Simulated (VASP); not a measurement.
# In2PN: single point with PBE

In2PN:

```
CELL_PARAMETERS angstrom
3.84183 0.00000 0.00000
-1.92092 3.32712 0.00000
0.00000 0.00000 6.37564
ATOMIC_POSITIONS crystal
N 0.66667 0.33333 0.00174
P 0.33333 0.66667 0.49373
In 0.66667 0.33333 0.66123
In 0.33333 0.66667 0.09330
```

```
Program             : VASP 6.6.1
Task                : single point
Functional          : PBE
Potentials or basis : VASP PAW PBE potentials, release 64 (N, P, In_d)
Cutoff              : 600 eV
k mesh              : 2 × 2 × 2
Occupations         : fermi-dirac, width 0.02 eV
Spin                : no spin polarisation
```

- Pressure: 5.2 GPa
- Largest force: 0.899 eV/Å
- Band gap on the k mesh: zero (filled and empty bands touch)

Forces on the atoms (eV/Å):
```
N    0.000  0.000 -0.206
P    0.000  0.000 -0.485
In   0.000  0.000  0.899
In   0.000  0.000 -0.208
```

Stress tensor (GPa, compression positive):
```
6.84 0.00 0.00
0.00 6.84 0.00
0.00 0.00 2.00
```

Levels at points of the mesh, in eV from the Fermi level:
```tsv
k point	band 14	band 15	band 16	band 17	band 18	band 19	band 20	band 21	band 22	band 23
(0.00, 0.00, 0.00)	-1.44	-1.44	-1.29	-0.66	0.00	0.00	2.57	5.07	5.07	5.76
(0.50, 0.00, 0.00)	-4.96	-3.93	-2.65	-2.32	-1.13	1.95	2.55	3.34	4.97	5.70
(0.00, 0.00, 0.50)	-3.59	-1.31	-1.31	-0.18	-0.18	0.73	2.91	3.60	5.17	5.17
(0.50, 0.00, 0.50)	-5.92	-2.31	-2.28	-1.99	-1.61	1.31	2.26	3.58	4.09	6.08
```

Run time: 21 s on 1 thread of Intel Xeon 8481C (shared host), peak memory 0.22 GiB.

Caveat: the k points lie up to 0.94 Å⁻¹ apart, too coarse for converged energies, forces and pressures; semilocal functionals underestimate gaps, and a narrow one can read as zero; spin-orbit coupling is left out, which moves the levels of the heavy elements.
